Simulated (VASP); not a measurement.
# CdI2 in VASP: further runs

Runs on CdI2. Level: PBE. Tasks: single point.

Everything below comes from runs of VASP 6.6.1. Logs are shortened: lines on timing, memory, paths and dates and some standing lists are left out, and cuts for length are marked.

### Step 1. The cell of the first run

The structure is trigonal, space group P-3m1 (No. 164). Conventional cell: a = 4.244 Å, b = 4.244 Å, c = 6.859 Å, α = 90.00°, β = 90.00°, γ = 120.00°. Within 3.9 Å of Cd (site symmetry -3m) lie 6 I at 2.99 Å. I (site symmetry 3m) has 3 Cd at 2.99 Å within 3.9 Å.

### Step 2. Single point, PBE

INCAR reads:

```
SYSTEM = CdI2
ALGO = Normal
EDIFF = 1E-6
ENCUT = 500
GGA = PE
GGA_COMPAT = .False.
ISIF = 2
ISMEAR = -1
LASPH = .True.
LCHARG = .True.
LELF = .True.
LREAL = .False.
LVHAR = .True.
LWAVE = .False.
NBANDS = 20
NELM = 120
PREC = Accurate
SIGMA = 0.02
```

KPOINTS reads:

```
k-points
0
Gamma
  6 6 4
  0 0 0
```

POSCAR reads:

```
CdI2
1.0
    4.2440000000      0.0000000000      0.0000000000
   -2.1220000000      3.6754118100      0.0000000000
    0.0000000000      0.0000000000      6.8590000000
Cd I
1 2
Direct
    0.0000000000      0.0000000000      0.0000000000
    0.3333333333      0.6666666667      0.2492000000
    0.6666666667      0.3333333333      0.7508000000
```

Potentials or basis: VASP PAW PBE potentials, release 64 (Cd, I).

Run with:

```console
$ cat potpaw_PBE.64/Cd/POTCAR potpaw_PBE.64/I/POTCAR > POTCAR
$ mpirun -np 1 vasp_std > vasp.out
```

OUTCAR:

```text
SYSTEM = CdI2
   EDIFF = 1E-6
   ENCUT = 500
   GGA = PE
   ISIF = 2
   ISMEAR = -1
   LASPH = .True.
   LREAL = .False.
   NELM = 120
   PREC = Accurate

 ion  position               nearest neighbor table
   1  0.000  0.000  0.000-   2 2.99   3 2.99   3 2.99   2 2.99   3 2.99   2 2.99
   2  0.333  0.667  0.249-   1 2.99   1 2.99   1 2.99
   3  0.667  0.333  0.751-   1 2.99   1 2.99   1 2.99

  LATTYP: Found a hexagonal cell.
 ALAT       =     4.2440000000
 C/A-ratio  =     1.6161639962

  Lattice vectors:

 A1 = (   4.2440000000,   0.0000000000,   0.0000000000)
 A2 = (  -2.1220000000,   3.6754118100,   0.0000000000)
 A3 = (   0.0000000000,   0.0000000000,   6.8590000000)

Analysis of symmetry for initial positions (statically):
=====================================================================
 Subroutine PRICEL returns:
 Original cell was already a primitive cell.

 Routine SETGRP: Setting up the symmetry group for a
 hexagonal supercell.

 Subroutine GETGRP returns: Found 12 space group operations
 (whereof 12 operations were pure point group operations)
 out of a pool of 24 trial point group operations.

The static configuration has the point symmetry D_3d.

Analysis of symmetry for dynamics (positions and initial velocities):
=====================================================================
 Subroutine PRICEL returns:
 Original cell was already a primitive cell.

 Routine SETGRP: Setting up the symmetry group for a
 hexagonal supercell.

 Subroutine GETGRP returns: Found 12 space group operations
 (whereof 12 operations were pure point group operations)
 out of a pool of 24 trial point group operations.

The dynamic configuration has the point symmetry D_3d.

 Subroutine INISYM returns: Found 12 space group operations
 (whereof 12 operations are pure point group operations),
 and found     1 'primitive' translations

----------------------------------------------------------------------------------------

                                     Primitive cell

  volume of cell :     106.9898

  direct lattice vectors                    reciprocal lattice vectors
     4.244000000  0.000000000  0.000000000     0.235626767  0.136039178  0.000000000
    -2.122000000  3.675411810  0.000000000     0.000000000  0.272078355  0.000000000
     0.000000000  0.000000000  6.859000000     0.000000000  0.000000000  0.145793847

  length of vectors
     4.244000000  4.243999997  6.859000000     0.272078355  0.272078355  0.145793847

  position of ions in fractional coordinates (direct lattice)
     0.000000000  0.000000000  0.000000000
     0.333333333  0.666666667  0.249200000
     0.666666667  0.333333333  0.750800000

  ion indices of the primitive-cell ions
   primitive index   ion index
                 1           1
                 2           2
                 3           3

----------------------------------------------------------------------------------------

 KPOINTS: k-points

Automatic generation of k-mesh.
 Grid dimensions read from file:
 generate k-points for:    6    6    4

 Generating k-lattice:

  Cartesian coordinates                     Fractional coordinates (reciprocal lattice)
     0.039271128  0.022673196  0.000000000     0.166666667  0.000000000  0.000000000
     0.000000000  0.045346393  0.000000000     0.000000000  0.166666667  0.000000000
     0.000000000  0.000000000  0.036448462     0.000000000  0.000000000  0.250000000

  Length of vectors
     0.045346393  0.045346393  0.036448462

  Shift w.r.t. Gamma in fractional coordinates (k-lattice)
     0.000000000  0.000000000  0.000000000

 Subroutine IBZKPT returns following result:
 ===========================================

 Found     24 irreducible k-points:

 Following reciprocal coordinates:
            Coordinates               Weight
  0.000000  0.000000  0.000000      1.000000
  0.166667 -0.000000  0.000000      6.000000
  0.333333  0.000000  0.000000      6.000000
  0.500000 -0.000000  0.000000      3.000000
  0.166667  0.166667  0.000000      6.000000
  0.333333  0.166667  0.000000     12.000000
[... 16 lines left out ...]
  0.333333  0.166667  0.500000     12.000000
  0.333333  0.333333  0.500000      2.000000
   k-points           NKPTS =     24   k-points in BZ     NKDIM =     24   number of bands    NBANDS=     20
   number of dos      NEDOS =    301   number of ions     NIONS =      3
   total plane-waves  NPLWV =  51200
   dimension x,y,z NGX =    32 NGY =   32 NGZ =   50
   dimension x,y,z NGXF=    64 NGYF=   64 NGZF=  100
   ions per type =               1   2
   NGX,Y,Z   is equivalent  to a cutoff of  12.54, 12.54, 12.12 a.u.
   NGXF,Y,Z  is equivalent  to a cutoff of  25.07, 25.07, 24.24 a.u.
 SYSTEM =  CdI2
   PREC   = accura    normal or accurate (medium, high low for compatibility)
   ISTART =      0    job   : 0-new  1-cont  2-samecut
   ICHARG =      2    charge: 1-file 2-atom 10-const
   ISPIN  =      1    spin polarized calculation?
   LNONCOLLINEAR =      F non collinear calculations
   LSORBIT =      F    spin-orbit coupling
   LASPH  =      T    aspherical Exc in radial PAW
   ENCUT  =  500.0 eV  36.75 Ry    6.06 a.u.   7.74  7.74 12.51*2*pi/ulx,y,z
   NELM   =    120;   NELMIN=  2; NELMDL= -5     # of ELM steps
   EDIFF  = 0.1E-05   stopping-criterion for ELM
   LREAL  =      F    real-space projection
   EDIFFG = 0.1E-04   stopping-criterion for IOM
   NSW    =      0    number of steps for IOM
   IBRION =     -1    ionic relax: 0-MD 1-quasi-New 2-CG
   NFREE  =      0    steps in history (QN), initial steepest desc. (CG)
   ISIF   =      2    stress and relaxation
   ISYM   =      2    0-nonsym 1-usesym 2-fastsym
   POTIM  = 0.5000    time-step for ionic-motion
   TEBEG  =    0.0;   TEEND  =   0.0 temperature during run
   PSTRESS=    0.0 pullay stress
   NELECT =      26.0000    total number of electrons
   NUPDOWN=      -1.0000    fix difference up-down
   EMIN   =  10.00;   EMAX   =-10.00  energy-range for DOS
   EFERMI =   0.00;   METHOD = LEGACY
   ISMEAR =    -1;   SIGMA  =   0.02  broadening in eV -4-tet -1-fermi 0-gaus
   EFERMI_NEDOS =   21; number of points for ismear=-14 and -15
   IALGO  =     38    algorithm
   IMIX   =      4    mixing-type and parameters
     AMIX     =   0.40;   BMIX     =  1.00
     AMIX_MAG =   1.60;   BMIX_MAG =  1.00
  volume/ion in A,a.u.               =      35.66       240.67
  Fermi-wavevector in a.u.,A,eV,Ry     =   1.021610  1.930563 14.200229  1.043687
  Thomas-Fermi vector in A             =   2.155244
   LORBIT       =      0    0 simple, 1 ext, 2 COOP (PROOUT), +10 PAW based schemes
   GGA     = PE    functional components
   LHFCALC =     F    Hartree Fock is set to
   AEXX    =    0.0000 exact exchange contribution
   IVDW    =     0    specifies the selected vdW correction
   LEPSILON=     F    determine dielectric tensor
   LRPA    =     F    only Hartree local field effects (RPA)
 non-spin polarized calculation
  energy-cutoff  :      500.00
  volume of cell :      106.99
 maximum number of plane-waves:      2738
 NGX is ok and might be reduce to    32
   NGX = 15   NGY = 15   NGZ = 25

 number of electron      25.9999995 magnetization

 Free energy of the ion-electron system (eV)
  ---------------------------------------------------
  ext. energy  EPLUGINS =         0.00000000
  ---------------------------------------------------
  free energy    TOTEN  =        -5.48478118 eV

  energy without entropy =       -5.48478118  energy(sigma->0) =       -5.48478118

 E-fermi :   2.4635     XC(G=0):  -8.5703

 val. band max:        2.0140118317   @ k =   0.1667  -0.0000   0.2500
 cond. band min:       4.4068593454   @ k =   0.5000  -0.0000   0.5000
 fundamental gap:      2.3928475137
 Fermi energy:         2.4634788294

 k-point     1 :       0.0000    0.0000    0.0000
  band No.  band energies     occupation
      1     -10.1042      2.00000
      2      -9.3912      2.00000
      3      -5.5733      2.00000
      4      -5.5733      2.00000
      5      -5.4556      2.00000
      6      -5.3721      2.00000
[... 12 lines left out ...]
     19      11.1212      0.00000
     20      11.1815      0.00000

 k-point     2 :       0.1667   -0.0000    0.0000
  band No.  band energies     occupation
      1      -9.9704      2.00000
      2      -9.3737      2.00000
      3      -5.5543      2.00000
      4      -5.5096      2.00000
      5      -5.4269      2.00000
      6      -5.3772      2.00000
[... 12 lines left out ...]
     19      10.2088      0.00000
     20      11.1768      0.00000

 k-point     3 :       0.3333    0.0000    0.0000
  band No.  band energies     occupation
      1      -9.6616      2.00000
      2      -9.3524      2.00000
      3      -5.5350      2.00000
      4      -5.4558      2.00000
      5      -5.3755      2.00000
      6      -5.3356      2.00000
[... 12 lines left out ...]
     19      10.5527      0.00000
     20      11.1847      0.00000

 k-point     4 :       0.5000   -0.0000    0.0000
  band No.  band energies     occupation
      1      -9.4226      2.00000
      2      -9.4083      2.00000
      3      -5.5342      2.00000
      4      -5.4657      2.00000
      5      -5.3637      2.00000
      6      -5.3092      2.00000
[... 12 lines left out ...]
     19      11.1872      0.00000
     20      11.7164      0.00000

 k-point     5 :       0.1667    0.1667    0.0000
  band No.  band energies     occupation
      1      -9.7485      2.00000
      2      -9.3523      2.00000
      3      -5.5316      2.00000
      4      -5.4367      2.00000
      5      -5.3965      2.00000
      6      -5.3489      2.00000
[... 12 lines left out ...]
     19       9.2621      0.00000
     20      11.5453      0.00000

 k-point     6 :       0.3333    0.1667    0.0000
  band No.  band energies     occupation
      1      -9.4777      2.00000
      2      -9.3541      2.00000
      3      -5.4984      2.00000
      4      -5.4348      2.00000
      5      -5.3642      2.00000
      6      -5.3266      2.00000
[... 12 lines left out ...]
     19      10.4252      0.00000
     20      11.3253      0.00000

 k-point     7 :       0.3333    0.3333    0.0000
  band No.  band energies     occupation
      1      -9.3680      2.00000
      2      -9.3680      2.00000
      3      -5.4113      2.00000
      4      -5.4113      2.00000
      5      -5.3452      2.00000
      6      -5.3317      2.00000
[... 12 lines left out ...]
     19      10.3867      0.00000
     20      10.3867      0.00000
[... 277 lines left out ...]
 k-point    20 :       0.3333    0.0000    0.5000
  band No.  band energies     occupation
      1      -9.5600      2.00000
      2      -9.4584      2.00000
      3      -5.5360      2.00000
      4      -5.4616      2.00000
      5      -5.3709      2.00000
      6      -5.3356      2.00000
[... 12 lines left out ...]
     19      11.1704      0.00000
     20      11.3463      0.00000

 k-point    21 :       0.5000   -0.0000    0.5000
  band No.  band energies     occupation
      1      -9.4682      2.00000
      2      -9.3546      2.00000
      3      -5.5358      2.00000
      4      -5.4702      2.00000
      5      -5.3572      2.00000
      6      -5.3092      2.00000
[... 12 lines left out ...]
     19      11.4732      0.00000
     20      11.7856      0.00000

 k-point    22 :       0.1667    0.1667    0.5000
  band No.  band energies     occupation
      1      -9.6182      2.00000
      2      -9.4948      2.00000
      3      -5.5272      2.00000
      4      -5.4513      2.00000
      5      -5.3939      2.00000
      6      -5.3646      2.00000
[... 12 lines left out ...]
     19      10.0878      0.00000
     20      10.9676      0.00000

 k-point    23 :       0.3333    0.1667    0.5000
  band No.  band energies     occupation
      1      -9.4426      2.00000
      2      -9.3859      2.00000
      3      -5.4909      2.00000
      4      -5.4377      2.00000
      5      -5.3606      2.00000
      6      -5.3271      2.00000
[... 12 lines left out ...]
     19      10.2515      0.00000
     20      11.4667      0.00000

 k-point    24 :       0.3333    0.3333    0.5000
  band No.  band energies     occupation
      1      -9.3669      2.00000
      2      -9.3669      2.00000
      3      -5.4053      2.00000
      4      -5.4053      2.00000
      5      -5.3433      2.00000
      6      -5.3257      2.00000
[... 12 lines left out ...]
     19      11.0308      0.00000
     20      11.0311      0.00000

------------------------ aborting loop because EDIFF is reached ----------------------------------------

  FORCE on cell =-STRESS in cart. coord.  units (eV):
  Direction    XX          YY          ZZ          XY          YZ          ZX
  --------------------------------------------------------------------------------------
  -------------------------------------------------------------------------------------
  Total        1.3304808      1.3304808      1.3293083      0.0000000      0.0000000     -0.0000000
  in kB       19.9240220     19.9240220     19.9064639      0.0000000      0.0000000     -0.0000000
  external PRESSURE =      19.9181693 kB  Pullay stress =       0.0000000 kB

 VOLUME and BASIS-vectors are now :
 -----------------------------------------------------------------------------
  energy-cutoff  :      500.00
  volume of cell :      106.99
      direct lattice vectors                 reciprocal lattice vectors
     4.244000000  0.000000000  0.000000000     0.235626767  0.136039178  0.000000000
    -2.122000000  3.675411810  0.000000000     0.000000000  0.272078355  0.000000000
     0.000000000  0.000000000  6.859000000     0.000000000  0.000000000  0.145793847

 POSITION                                       TOTAL-FORCE (eV/Angst)
 -----------------------------------------------------------------------------------
      0.00000      0.00000      0.00000        -0.000000      0.000000      0.000000
     -0.00000      2.45027      1.70926         0.000000      0.000000      0.143348
      2.12200      1.22514      5.14974        -0.000000      0.000000     -0.143348
 -----------------------------------------------------------------------------------
    total drift:                                0.000000     -0.000000      0.000000

  FREE ENERGIE OF THE ION-ELECTRON SYSTEM (eV)
  ---------------------------------------------------
  free  energy   TOTEN  =        -5.4847811795 eV

  energy  without entropy=       -5.4847811795  energy(sigma->0) =       -5.48478118
```

Wall time 31 s (1 thread of Intel Xeon 8259CL, shared host); peak memory 0.23 GiB.

Results:

```yaml
Free_energy: -5.4848 eV
Pressure: 2.0 GPa
Largest_force: 0.143 eV/Å
Band_gap_on_the_k_mesh: 2.39 eV (least direct gap 2.61 eV)
```

Forces in eV/Å, atoms in the order of the input:
```
Cd   0.000  0.000  0.000
I    0.000  0.000  0.143
I    0.000  0.000 -0.143
```

Caveat: spin-orbit coupling is left out, which moves the levels of the heavy elements; this functional lacks dispersion, which binds layers or chains, so the pressure and a relaxed spacing across them are unreliable. A k mesh can miss the band edges.

### Step 3. Single point, PBE

INCAR reads:

```
SYSTEM = CdI2
  PREC = Accurate
  ENCUT = 500
  EDIFF = 1E-6
  ISMEAR = -1
  SIGMA = 0.02
  LREAL = .False.
  LASPH = .True.
  NELM = 120
  ALGO = Normal
  ISIF = 2
  LWAVE = .False.
  LCHARG = .False.
  GGA = PE
  NBANDS = 20
  GGA_COMPAT = .False.
```

KPOINTS reads:

```
Automatic mesh
0
Gamma
  6 6 4
  0 0 0
```

Changes to POSCAR since step 2:

```diff
@@ -9,3 +9,3 @@
     0.0000000000      0.0000000000      0.0000000000
-    0.3333333333      0.6666666667      0.2492000000
+    0.3333333333      0.6666666667      0.2564896924
     0.6666666667      0.3333333333      0.7508000000
```

Potentials or basis: VASP PAW PBE potentials, release 64 (Cd, I).

Run with:

```console
$ cat potpaw_PBE.64/Cd/POTCAR potpaw_PBE.64/I/POTCAR > POTCAR
$ mpirun -np 1 vasp_std > vasp.out
```

It took 29 s on 1 thread of Intel Xeon 8259CL, shared host; peak memory 0.24 GiB.

It converged, with:

| Property | Result |
| --- | --- |
| Free energy | -5.4868 eV |
| Pressure | 1.6 GPa |
| Largest force | 0.126 eV/Å |
| Band gap on the k mesh | 2.32 eV (least direct gap 2.56 eV) |

Forces on the atoms (eV/Å):
```
Cd   0.000  0.000  0.126
I    0.000  0.000 -0.058
I    0.000  0.000 -0.068
```

Stress tensor (GPa, compression positive):
```
1.64 0.00 0.00
0.00 1.64 0.00
0.00 0.00 1.42
```

Levels at points of the mesh, in eV from the valence-band top:
```
           k point  band 11  band 12  band 13  band 14  band 15  band 16
(0.00, 0.00, 0.00)    -0.15    -0.15    -0.15     2.42     4.48     6.35
(0.50, 0.00, 0.00)    -1.50    -0.75    -0.14     2.64     4.97     5.88
(0.00, 0.00, 0.50)    -0.43     0.00     0.00     3.59     4.52     6.14
(0.50, 0.00, 0.50)    -1.21    -0.52    -0.48     2.32     4.89     5.77
```

Caveat: spin-orbit coupling is left out, which moves the levels of the heavy elements; this functional lacks dispersion, which binds layers or chains, so the pressure and a relaxed spacing across them are unreliable. A k mesh can miss the band edges.

### Step 4. Single point, PBE

INCAR reads:

```
SYSTEM = CdI2
  PREC = Accurate
  ENCUT = 500
  EDIFF = 1E-6
  ISMEAR = -1
  SIGMA = 0.02
  LREAL = .FALSE.
  LASPH = .TRUE.
  NELM = 120
  ALGO = Normal
  ISIF = 2
  LWAVE = .FALSE.
  LCHARG = .TRUE.
  GGA = PE
  LELF = .TRUE.
  LVHAR = .TRUE.
  NBANDS = 20
  GGA_COMPAT = .FALSE.
```

KPOINTS reads:

```
regular mesh
0
G
  6 6 4
  0 0 0
```

Changes to POSCAR since step 3:

```diff
@@ -9,3 +9,3 @@
     0.0000000000      0.0000000000      0.0000000000
-    0.3333333333      0.6666666667      0.2564896924
+    0.3333333333      0.6666666667      0.2637793847
     0.6666666667      0.3333333333      0.7508000000
```

Run with:

```console
$ cat potpaw_PBE.64/Cd/POTCAR potpaw_PBE.64/I/POTCAR > POTCAR
$ mpirun -np 1 vasp_std > vasp.out
```

Wall time 34 s (1 thread of Intel Xeon 8259CL, shared host); peak memory 0.24 GiB.

Results (log left out):

```yaml
Free_energy: -5.4791 eV
Pressure: 1.2 GPa
Largest_force: 0.248 eV/Å
Band_gap_on_the_k_mesh: 2.23 eV (least direct gap 2.46 eV)
```

Forces in eV/Å, atoms in the order of the input:
```
Cd   0.000  0.000  0.244
I    0.000  0.000 -0.248
I    0.000  0.000  0.004
```

Stress tensor (GPa, compression positive):
```
1.36 0.00 0.00
0.00 1.36 0.00
0.00 0.00 0.89
```

Levels at points of the mesh, in eV from the valence-band top:
| k point | band 10 | band 11 | band 12 | band 13 | band 14 | band 15 | band 16 | band 17 |
| --- | --- | --- | --- | --- | --- | --- | --- | --- |
| (0.00, 0.00, 0.00) | -0.36 | -0.18 | -0.14 | -0.14 | 2.33 | 4.48 | 6.35 | 6.35 |
| (0.50, 0.00, 0.00) | -2.08 | -1.51 | -0.82 | -0.16 | 2.58 | 4.91 | 5.81 | 6.37 |
| (0.00, 0.00, 0.50) | -0.47 | -0.47 | 0.00 | 0.00 | 3.54 | 4.51 | 6.12 | 6.12 |
| (0.50, 0.00, 0.50) | -1.27 | -1.23 | -0.57 | -0.52 | 2.23 | 4.80 | 5.70 | 6.58 |

Caveat: spin-orbit coupling is left out, which moves the levels of the heavy elements; this functional lacks dispersion, which binds layers or chains, so the pressure and a relaxed spacing across them are unreliable. A k mesh can miss the band edges.

### Step 5. The runs side by side

| cell | gap on the mesh (eV) | pressure (GPa) | largest force (eV/Å) |
| --- | --- | --- | --- |
| as given, atomic positions A | 2.39 | 2.0 | 0.14 |
| as given, atomic positions B | 2.32 | 1.6 | 0.13 |
| as given, atomic positions C | 2.23 | 1.2 | 0.25 |

Alike in all rows: task single point; level PBE; potentials or basis VASP PAW PBE potentials, release 64 (Cd, I); no spin polarisation; k mesh 6 × 6 × 4; cutoff (eV) 500; smearing fermi-dirac 0.02 eV.

Caveats: spin-orbit coupling is left out, which moves the levels of the heavy elements; this functional lacks dispersion, which binds layers or chains, so the pressure and a relaxed spacing across them are unreliable.

Total energies depend on the potentials used, so only differences within one code and one set of settings carry meaning.
